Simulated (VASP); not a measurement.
Here is a VASP 6.6.1 calculation.

Contents of POSCAR:

```
MnPt
1.0
    2.8300000000      0.0000000000      0.0000000000
    0.0000000000      5.6600000000      0.0000000000
    0.0000000000      0.0000000000      3.6600000000
Pt Mn
2 2
Direct
    0.5000000000      0.2500000000      0.5000000000
    0.5000000000      0.7500000000      0.5000000000
    0.0000000000      0.0000000000      0.0000000000
    0.0000000000      0.5000000000      0.0000000000
```

INCAR.step1

```
SYSTEM = MnPt
ALGO = Normal ; EDIFF = 1E-5
ENCUT = 550 ; GGA = PE
GGA_COMPAT = .False. ; ISMEAR = 0
ISPIN = 2 ; LASPH = .True.
LCHARG = .False. ; LMAXMIX = 4
LREAL = .False. ; LWAVE = .True.
MAGMOM = 0 0 4.5 0 ; NBANDS = 35
NELM = 200 ; PREC = Accurate
SIGMA = 0.05
```

The input INCAR.step2:

```
SYSTEM = MnPt
ALGO = Normal ; EDIFF = 1E-6
ENCUT = 550 ; GGA_COMPAT = .False.
ISIF = 2 ; ISMEAR = 0
ISPIN = 2 ; ISTART = 1
LASPH = .True. ; LCHARG = .False.
LMAXMIX = 4 ; LMIXTAU = .True.
LORBIT = 11 ; LREAL = .False.
LWAVE = .False. ; MAGMOM = 0 0 4.5 0
METAGGA = R2SCAN ; NBANDS = 35
NELM = 200 ; PREC = Accurate
SIGMA = 0.05
```

KPOINTS

```
k-points
0
Gamma
  9 5 7
  0 0 0
```

Potentials or basis: VASP PAW PBE potentials, release 64 (Pt, Mn_pv).

Launch:

```bash
$ cat potpaw_PBE.64/Pt/POTCAR potpaw_PBE.64/Mn_pv/POTCAR > POTCAR
$ cp INCAR.step1 INCAR
$ mpirun -np 1 vasp_std > vasp.out
$ cp INCAR.step2 INCAR
$ mpirun -np 1 vasp_std > vasp.out
```

Question: Predict the site moments.

Answer: Pt +0.11; Mn +4.00, +0.13 μB.

Question: Estimate the pressure.

Answer: -5.1 GPa.

Question: What does it give for the net moment?

Answer: 4.46 μB per cell.

Stress tensor (GPa, compression positive):
```
-4.07  0.00  0.00
 0.00 -7.79  0.00
 0.00  0.00 -3.58
```

Caveat: the cell stands under tension; the PAW data sets were made with another functional, which shifts forces and pressure a little.

Timing: the r2SCAN single point behind this (4 atoms in its input) needed 41 min of wall time on one MPI rank of Intel Xeon 8259CL. The host was shared with other jobs, which can slow a run.
